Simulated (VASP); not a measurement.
# SrVO3 (Pm-3m) in VASP: a series of runs

Runs on SrVO3. Level: r2SCAN. Tasks: single point.

Program: VASP 6.6.1. These are calculated values, not measurements. Logs are shortened: lines on timing, memory, paths and dates and some standing lists are left out, and cuts for length are marked.

## (1) The cell of the first run

The structure is cubic, space group Pm-3m (No. 221). Conventional cell: a = 3.840 Å, b = 3.840 Å, c = 3.840 Å, α = 90.00°, β = 90.00°, γ = 90.00°. Within 3.6 Å of Sr (site symmetry m-3m) lie 12 O at 2.72 Å and 8 V at 3.33 Å. Within 2.5 Å of V (site symmetry m-3m) lie 6 O at 1.92 Å. O (site symmetry 4/mmm) has 2 V at 1.92 Å within 2.5 Å.

## (2) Single point, r2SCAN, collinear spin, ferromagnetic start

The input, POSCAR:

```
SrVO3
1.0
    3.8403766576      0.0000000000      0.0000000000
    0.0000000000      3.8403766576      0.0000000000
    0.0000000000      0.0000000000      3.8403766576
Sr V O
1 1 3
Direct
    0.5000000000      0.5000000000      0.5000000000
    0.0000000000      0.0000000000      0.0000000000
    0.5000000000      0.0000000000      0.0000000000
    0.0000000000      0.5000000000      0.0000000000
    0.0000000000      0.0000000000      0.5000000000
```

The input, INCAR.step1:

```
  PREC = Accurate
  ENCUT = 520
  ISMEAR = -4
  SIGMA = 0.1
  LREAL = F
  LASPH = T
  NELM = 150
  ISPIN = 2
  MAGMOM = 0 1 0 0 0
  LMAXMIX = 4
  NBANDS = 32
  GGA = PE
  ALGO = Normal
  EDIFF = 1E-4
  LWAVE = T
  LCHARG = F
```

The input, INCAR.step2:

```
  PREC = Accurate
  ENCUT = 520
  EDIFF = 1E-7
  ISMEAR = -4
  SIGMA = 0.1
  LREAL = F
  LASPH = T
  NELM = 150
  ALGO = Normal
  ISIF = 2
  LWAVE = F
  LCHARG = F
  ISPIN = 2
  MAGMOM = 0 1 0 0 0
  LORBIT = 11
  LMAXMIX = 4
  METAGGA = R2SCAN
  LMIXTAU = T
  NBANDS = 32
  ISTART = 1
```

The input, KPOINTS:

```
Automatic mesh
0
Gamma
  8 8 8
```

Potentials or basis: VASP PAW PBE potentials, release 64 (Sr_sv, V_sv, O).

Command:

```
$ cat potpaw_PBE.64/Sr_sv/POTCAR potpaw_PBE.64/V_sv/POTCAR potpaw_PBE.64/O/POTCAR > POTCAR
$ cp INCAR.step1 INCAR
$ mpirun -np 1 vasp_std > vasp.out
$ cp INCAR.step2 INCAR
$ mpirun -np 1 vasp_std > vasp.out
```

OUTCAR:

```text
PREC = Accurate
   ENCUT = 520
   EDIFF = 1E-7
   ISMEAR = -4
   LREAL = F
   LASPH = T
   NELM = 150
   ISIF = 2
   ISPIN = 2
   LORBIT = 11
   METAGGA = R2SCAN
   ISTART = 1

 ion  position               nearest neighbor table
   1  0.500  0.500  0.500-   3 2.72   4 2.72   5 2.72   3 2.72   4 2.72   3 2.72   5 2.72   3 2.72
                             4 2.72   5 2.72   4 2.72   5 2.72   2 3.33   2 3.33   2 3.33   2 3.33
   2  0.000  0.000  0.000-   3 1.92   4 1.92   5 1.92   5 1.92   4 1.92   3 1.92   1 3.33   1 3.33
                             1 3.33   1 3.33   1 3.33   1 3.33   1 3.33   1 3.33
   3  0.500  0.000  0.000-   2 1.92   2 1.92   1 2.72   1 2.72   1 2.72   1 2.72
   4  0.000  0.500  0.000-   2 1.92   2 1.92   1 2.72   1 2.72   1 2.72   1 2.72
   5  0.000  0.000  0.500-   2 1.92   2 1.92   1 2.72   1 2.72   1 2.72   1 2.72

  LATTYP: Found a simple cubic cell.
 ALAT       =     3.8403766576

  Lattice vectors:

 A1 = (   3.8403766576,   0.0000000000,   0.0000000000)
 A2 = (   0.0000000000,   3.8403766576,   0.0000000000)
 A3 = (   0.0000000000,   0.0000000000,   3.8403766576)

Analysis of symmetry for initial positions (statically):
=====================================================================
 Subroutine PRICEL returns:
 Original cell was already a primitive cell.

 Routine SETGRP: Setting up the symmetry group for a
 simple cubic supercell.

 Subroutine GETGRP returns: Found 48 space group operations
 (whereof 48 operations were pure point group operations)
 out of a pool of 48 trial point group operations.

The static configuration has the point symmetry O_h .

Analysis of symmetry for dynamics (positions and initial velocities):
=====================================================================
 Subroutine PRICEL returns:
 Original cell was already a primitive cell.

 Routine SETGRP: Setting up the symmetry group for a
 simple cubic supercell.

 Subroutine GETGRP returns: Found 48 space group operations
 (whereof 48 operations were pure point group operations)
 out of a pool of 48 trial point group operations.

The dynamic configuration has the point symmetry O_h .

Analysis of structural, dynamic, and magnetic symmetry:
=====================================================================
 Subroutine PRICEL returns:
 Original cell was already a primitive cell.

 Routine SETGRP: Setting up the symmetry group for a
 simple cubic supercell.

 Subroutine GETGRP returns: Found 48 space group operations
 (whereof 48 operations were pure point group operations)
 out of a pool of 48 trial point group operations.

The overall configuration has the point symmetry O_h .

 Subroutine INISYM returns: Found 48 space group operations
 (whereof 48 operations are pure point group operations),
 and found     1 'primitive' translations

----------------------------------------------------------------------------------------

                                     Primitive cell

  volume of cell :      56.6398

  direct lattice vectors                    reciprocal lattice vectors
     3.840376658  0.000000000  0.000000000     0.260391125  0.000000000  0.000000000
     0.000000000  3.840376658  0.000000000     0.000000000  0.260391125  0.000000000
     0.000000000  0.000000000  3.840376658     0.000000000  0.000000000  0.260391125

  length of vectors
     3.840376658  3.840376658  3.840376658     0.260391125  0.260391125  0.260391125

  position of ions in fractional coordinates (direct lattice)
     0.500000000  0.500000000  0.500000000
     0.000000000  0.000000000  0.000000000
     0.500000000  0.000000000  0.000000000
     0.000000000  0.500000000  0.000000000
     0.000000000  0.000000000  0.500000000

  ion indices of the primitive-cell ions
   primitive index   ion index
                 1           1
                 2           2
                 3           3
                 4           4
                 5           5

----------------------------------------------------------------------------------------

 KPOINTS: Automatic mesh

Automatic generation of k-mesh.
 Grid dimensions read from file:
 generate k-points for:    8    8    8

 Generating k-lattice:

[... 44 lines left out ...]
 [... further k-points ...]
   k-points           NKPTS =     35   k-points in BZ     NKDIM =     35   number of bands    NBANDS=     32
   number of dos      NEDOS =    301   number of ions     NIONS =      5
   total plane-waves  NPLWV =  27000
   dimension x,y,z NGX =    30 NGY =   30 NGZ =   30
   dimension x,y,z NGXF=    60 NGYF=   60 NGZF=   60
   ions per type =               1   1   3
   NGX,Y,Z   is equivalent  to a cutoff of  12.99, 12.99, 12.99 a.u.
   NGXF,Y,Z  is equivalent  to a cutoff of  25.97, 25.97, 25.97 a.u.
 SYSTEM =  unknown system
   PREC   = accura    normal or accurate (medium, high low for compatibility)
   ISTART =      1    job   : 0-new  1-cont  2-samecut
   ICHARG =      0    charge: 1-file 2-atom 10-const
   ISPIN  =      2    spin polarized calculation?
   LNONCOLLINEAR =      F non collinear calculations
   LSORBIT =      F    spin-orbit coupling
   LASPH  =      T    aspherical Exc in radial PAW
   ENCUT  =  520.0 eV  38.22 Ry    6.18 a.u.   7.14  7.14  7.14*2*pi/ulx,y,z
   NELM   =    150;   NELMIN=  2; NELMDL=  0     # of ELM steps
   EDIFF  = 0.1E-06   stopping-criterion for ELM
   LREAL  =      F    real-space projection
   EDIFFG = 0.1E-05   stopping-criterion for IOM
   NSW    =      0    number of steps for IOM
   IBRION =     -1    ionic relax: 0-MD 1-quasi-New 2-CG
   NFREE  =      0    steps in history (QN), initial steepest desc. (CG)
   ISIF   =      2    stress and relaxation
   ISYM   =      2    0-nonsym 1-usesym 2-fastsym
   POTIM  = 0.5000    time-step for ionic-motion
   TEBEG  =    0.0;   TEEND  =   0.0 temperature during run
   PSTRESS=    0.0 pullay stress
   NELECT =      41.0000    total number of electrons
   NUPDOWN=      -1.0000    fix difference up-down
   EMIN   =  10.00;   EMAX   =-10.00  energy-range for DOS
   EFERMI =   0.00;   METHOD = LEGACY
   ISMEAR =    -4;   SIGMA  =   0.10  broadening in eV -4-tet -1-fermi 0-gaus
   EFERMI_NEDOS =   21; number of points for ismear=-14 and -15
   IALGO  =     38    algorithm
   IMIX   =      4    mixing-type and parameters
     AMIX     =   0.40;   BMIX     =  1.00
     AMIX_MAG =   1.60;   BMIX_MAG =  1.00
  volume/ion in A,a.u.               =      11.33        76.44
  Fermi-wavevector in a.u.,A,eV,Ry     =   1.469927  2.777758 29.397891  2.160684
  Thomas-Fermi vector in A             =   2.585245
   LORBIT       =     11    0 simple, 1 ext, 2 COOP (PROOUT), +10 PAW based schemes
   METAGGA = R2SCAN    functional components
   LHFCALC =     F    Hartree Fock is set to
   AEXX    =    0.0000 exact exchange contribution
   IVDW    =     0    specifies the selected vdW correction
   LEPSILON=     F    determine dielectric tensor
   LRPA    =     F    only Hartree local field effects (RPA)
 spin polarized calculation
 Fermi weights with tetrahedron method witout Bloechl corrections
  energy-cutoff  :      520.00
  volume of cell :       56.64
 maximum number of plane-waves:      1568
 NGX is ok and might be reduce to    30

 number of electron      41.0000017 magnetization       0.0000106

 number of electron      41.0000017 magnetization      -0.0000156

 Free energy of the ion-electron system (eV)
  ---------------------------------------------------
  ext. energy  EPLUGINS =         0.00000000
  ---------------------------------------------------
  free energy    TOTEN  =       -62.30340053 eV

  energy without entropy =      -62.30340053  energy(sigma->0) =      -62.30340053

 E-fermi :   6.3023     XC(G=0): -12.2748

 val. band max:        6.3503493860   @ k =   0.2500   0.2500   0.0000
 cond. band min:       6.4090728546   @ k =   0.2500   0.0000   0.0000
 fundamental gap:      0.0587234686
 Fermi energy:         6.3023359569

 spin component 1

 k-point     1 :       0.0000    0.0000    0.0000
  band No.  band energies     occupation
      1     -62.3757      1.00000
      2     -35.0742      1.00000
      3     -35.0742      1.00000
      4     -35.0742      1.00000
      5     -29.6574      1.00000
      6     -14.7929      1.00000
[... 829 lines left out ...]
     31      17.1368      0.00000
     32      17.8771      0.00000

 [... further k-points ...]

 spin component 2

 k-point     1 :       0.0000    0.0000    0.0000
  band No.  band energies     occupation
      1     -62.3758      1.00000
      2     -35.0742      1.00000
      3     -35.0742      1.00000
      4     -35.0742      1.00000
      5     -29.6574      1.00000
      6     -14.7929      1.00000
[... 829 lines left out ...]
     31      17.1368      0.00000
     32      17.8771      0.00000

 [... further k-points ...]

------------------------ aborting loop because EDIFF is reached ----------------------------------------

  FORCE on cell =-STRESS in cart. coord.  units (eV):
  Direction    XX          YY          ZZ          XY          YZ          ZX
  --------------------------------------------------------------------------------------
  -------------------------------------------------------------------------------------
  Total       -0.2831863     -0.2831863     -0.2831863     -0.0000000      0.0000000     -0.0000000
  in kB       -8.0105329     -8.0105329     -8.0105329     -0.0000000      0.0000000     -0.0000000
  external PRESSURE =      -8.0105329 kB  Pullay stress =       0.0000000 kB

 VOLUME and BASIS-vectors are now :
 -----------------------------------------------------------------------------
  energy-cutoff  :      520.00
  volume of cell :       56.64
      direct lattice vectors                 reciprocal lattice vectors
     3.840376658  0.000000000  0.000000000     0.260391125  0.000000000  0.000000000
     0.000000000  3.840376658  0.000000000     0.000000000  0.260391125  0.000000000
     0.000000000  0.000000000  3.840376658     0.000000000  0.000000000  0.260391125

 POSITION                                       TOTAL-FORCE (eV/Angst)
 -----------------------------------------------------------------------------------
      1.92019      1.92019      1.92019         0.000000      0.000000      0.000000
      0.00000      0.00000      0.00000         0.000000      0.000000      0.000000
      1.92019      0.00000      0.00000         0.000000      0.000000      0.000000
      0.00000      1.92019      0.00000         0.000000      0.000000      0.000000
      0.00000      0.00000      1.92019         0.000000      0.000000      0.000000
 -----------------------------------------------------------------------------------
    total drift:                                0.000000     -0.000000      0.000000

  FREE ENERGIE OF THE ION-ELECTRON SYSTEM (eV)
  ---------------------------------------------------
  free  energy   TOTEN  =       -62.3034005315 eV

  energy  without entropy=      -62.3034005315  energy(sigma->0) =      -62.30340053

 total charge

# of ion       s       p       d       tot
------------------------------------------
    1        1.999   5.892   0.202   8.093
    2        2.277   6.344   2.896  11.517
    3        1.569   3.513   0.000   5.081
    4        1.569   3.513   0.000   5.081
    5        1.569   3.513   0.000   5.081
--------------------------------------------------
tot          8.983  22.773   3.098  34.854

 magnetization (x)

# of ion       s       p       d       tot
------------------------------------------
    1        0.000   0.000   0.000   0.000
    2        0.000   0.000  -0.000  -0.000
    3       -0.000  -0.000   0.000  -0.000
    4       -0.000  -0.000   0.000  -0.000
    5       -0.000  -0.000   0.000  -0.000
--------------------------------------------------
tot         -0.000  -0.000  -0.000  -0.000
```

It took 4.4 min on 1 thread of Intel Xeon 6975P-C (Granite Rapids), shared host; peak memory 0.27 GiB.

What came out:

- Free energy: -62.3034 eV
- Pressure: -0.8 GPa
- Net moment: 0.00 μB per cell
- Valence electrons inside the program's atomic spheres: Sr 8.09; V 11.52; O 5.08

Caveat: the moments typed at the start vanished in this run; the PAW data sets were made with another functional, which shifts forces and pressure a little; semilocal functionals often make such compounds metallic where correlation or magnetic order opens a gap, which also shifts bond lengths; tetrahedron occupations give inexact forces and stress in metals.

## (3) Single point, r2SCAN, collinear spin, ferromagnetic start

This run uses another cell than the first one, of 11.52 Å³/atom.

Edit POSCAR of step 2 so:

```diff
@@ -2,5 +2,5 @@
 1.0
-    3.8403766576      0.0000000000      0.0000000000
-    0.0000000000      3.8403766576      0.0000000000
-    0.0000000000      0.0000000000      3.8403766576
+    3.8617221083      0.0000000000      0.0000000000
+    0.0000000000      3.8617221083      0.0000000000
+    0.0000000000      0.0000000000      3.8617221083
 Sr V O
```

The input, INCAR.step1:

```
PREC     = Accurate       # precision mode
ENCUT    = 520            # plane-wave cutoff, eV
ISMEAR   = 0              # smearing method
SIGMA    = 0.05           # smearing width, eV
LREAL    = False          # projectors in reciprocal space
LASPH    = True           # aspherical terms in the spheres
NELM     = 150            # most SCF steps
ISPIN    = 2              # spin polarisation
MAGMOM   = 0 1 0 0 0      # initial moments
LMAXMIX  = 4              # l up to which the mixer works
NBANDS   = 32             # bands
GGA      = PE             # functional
ALGO     = Normal         # electronic algorithm
EDIFF    = 1E-4           # SCF threshold, eV
LWAVE    = True           # write WAVECAR
LCHARG   = False          # write CHGCAR
```

The input, INCAR.step2:

```
PREC     = Accurate       # precision mode
ENCUT    = 520            # plane-wave cutoff, eV
EDIFF    = 1E-6           # SCF threshold, eV
ISMEAR   = 0              # smearing method
SIGMA    = 0.05           # smearing width, eV
LREAL    = False          # projectors in reciprocal space
LASPH    = True           # aspherical terms in the spheres
NELM     = 150            # most SCF steps
ALGO     = Normal         # electronic algorithm
ISIF     = 2              # what is computed and relaxed
LWAVE    = False          # write WAVECAR
LCHARG   = True           # write CHGCAR
ISPIN    = 2              # spin polarisation
MAGMOM   = 0 1 0 0 0      # initial moments
LORBIT   = 11             # projections on sites
LMAXMIX  = 4              # l up to which the mixer works
METAGGA  = R2SCAN         # meta-GGA
LMIXTAU  = True         
LELF     = True           # ELF
LVHAR    = True         
NBANDS   = 32             # bands
ISTART   = 1
```

The input, KPOINTS:

```
regular mesh
0
Gamma
  8 8 8
```

Potentials or basis: VASP PAW PBE potentials, release 64 (Sr_sv, V_sv, O).

Command:

```
$ cat potpaw_PBE.64/Sr_sv/POTCAR potpaw_PBE.64/V_sv/POTCAR potpaw_PBE.64/O/POTCAR > POTCAR
$ cp INCAR.step1 INCAR
$ mpirun -np 1 vasp_std > vasp.out
$ cp INCAR.step2 INCAR
$ mpirun -np 1 vasp_std > vasp.out
```

Wall time 2.9 min (1 thread of Intel Xeon 6975P-C (Granite Rapids), shared host); peak memory 0.27 GiB.

The run converged. Its results:

```
Free energy                                           : -62.3427 eV
Pressure                                              : -4.1 GPa
Net moment                                            : 0.16 μB per cell
Site moments                                          : Sr -0.00; V +0.16; O -0.00 μB
Valence electrons inside the program's atomic spheres : Sr 8.08; V 11.48; O 5.07
```

Levels at points of the mesh, in eV from the Fermi level:
Spin up:
```csv
k point,band 17,band 18,band 19,band 20,band 21,band 22,band 23,band 24
"(0.00, 0.00, 0.00)",-3.56,-2.73,-2.73,-2.73,-1.10,-1.10,-1.10,1.15
"(0.50, 0.00, 0.00)",-4.85,-4.37,-3.17,-3.17,-0.99,0.77,0.77,1.16
"(0.50, 0.50, 0.00)",-4.46,-3.94,-3.94,-2.41,0.74,0.74,1.12,2.21
"(0.50, 0.50, 0.50)",-6.25,-2.32,-2.32,-2.32,1.33,1.33,1.33,5.43
```
Spin down:
```tsv
k point	band 16	band 17	band 18	band 19	band 20	band 21	band 22	band 23	band 24	band 25
(0.00, 0.00, 0.00)	-3.56	-3.56	-2.73	-2.73	-2.73	-0.85	-0.85	-0.85	1.24	1.24
(0.50, 0.00, 0.00)	-4.81	-4.81	-4.38	-3.18	-3.18	-0.73	0.99	0.99	1.26	3.60
(0.50, 0.50, 0.00)	-5.32	-4.45	-3.94	-3.94	-2.42	0.97	0.97	1.36	2.29	5.50
(0.50, 0.50, 0.50)	-6.20	-6.20	-2.32	-2.32	-2.32	1.57	1.57	1.57	5.50	5.50
```

Caveat: the cell stands under tension; the PAW data sets were made with another functional, which shifts forces and pressure a little; semilocal functionals often make such compounds metallic where correlation or magnetic order opens a gap, which also shifts bond lengths.
